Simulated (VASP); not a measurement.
Wanted: the native input for a VASP 6.6.1 run.

```yaml
Task: single point
Functional: r2SCAN
Potentials_or_basis: VASP PAW PBE potentials, release 64 (Mo_sv, O, Se)
Cutoff: 520 eV
k_mesh: 12 × 12 × 1
Occupations: gaussian, width 0.01 eV
Spin: no spin polarisation
Dipole_correction: yes
Further_INCAR_settings: ALGO = Normal; EDIFF = 1e-07; NBANDS = 20
```

System: MoSeO, a slab with vacuum.

```
CELL_PARAMETERS angstrom
3.01185 0.00000 0.00000
-1.50593 2.60834 0.00000
0.00000 0.00000 30.15497
ATOMIC_POSITIONS crystal
Mo 0.33333 0.66667 0.30567
O 0.66667 0.33333 0.34274
Se 0.66667 0.33333 0.24697
```

This cell differs from its parent crystal: strain -1.5%.

These files were run (other wordings do the same):

POSCAR

```
MoSeO
1.0
    3.0118524752      0.0000000000      0.0000000000
   -1.5059262376      2.6083407560      0.0000000000
    0.0000000000      0.0000000000     30.1549739584
Mo O Se
1 1 1
Direct
    0.3333333333      0.6666666667      0.3056667527
    0.6666666667      0.3333333333      0.3427409683
    0.6666666667      0.3333333333      0.2469669537
```

INCAR.step1

```
  PREC = Accurate
  ENCUT = 520
  ISMEAR = 0
  SIGMA = 0.01
  LREAL = F
  LASPH = T
  NELM = 80
  LDIPOL = T
  IDIPOL = 3
  DIPOL = 0.5 0.5 0.298
  NBANDS = 20
  GGA = PE
  ALGO = Normal
  EDIFF = 1E-4
  LWAVE = T
  LCHARG = F
```

INCAR.step2

```
  PREC = Accurate
  ENCUT = 520
  EDIFF = 1E-7
  ISMEAR = 0
  SIGMA = 0.01
  LREAL = F
  LASPH = T
  NELM = 80
  ALGO = Normal
  ISIF = 2
  LWAVE = F
  LCHARG = F
  LDIPOL = T
  IDIPOL = 3
  DIPOL = 0.5 0.5 0.298
  METAGGA = R2SCAN
  LMIXTAU = T
  NBANDS = 20
  ISTART = 1
```

KPOINTS

```
regular mesh
0
Gamma
  12 12 1
```

Potentials or basis: VASP PAW PBE potentials, release 64 (Mo_sv, O, Se).

Command:

```console
$ cat potpaw_PBE.64/Mo_sv/POTCAR potpaw_PBE.64/O/POTCAR potpaw_PBE.64/Se/POTCAR > POTCAR
$ cp INCAR.step1 INCAR
$ mpirun -np 1 vasp_std > vasp.out
$ cp INCAR.step2 INCAR
$ mpirun -np 1 vasp_std > vasp.out
```

Results of the run:

```yaml
Largest_force: 0.078 eV/Å
Band_gap_on_the_k_mesh: 1.12 eV (least direct gap 2.25 eV)
```

Caveat: the cell differs from its parent crystal (strain -1.5%); the PAW data sets were made with another functional, which shifts forces and pressure a little.

Wall time 4.5 min on 1 thread of Intel(R) Xeon(R) 6975P-C (Granite Rapids), on a shared host, peak memory 0.45 GiB.
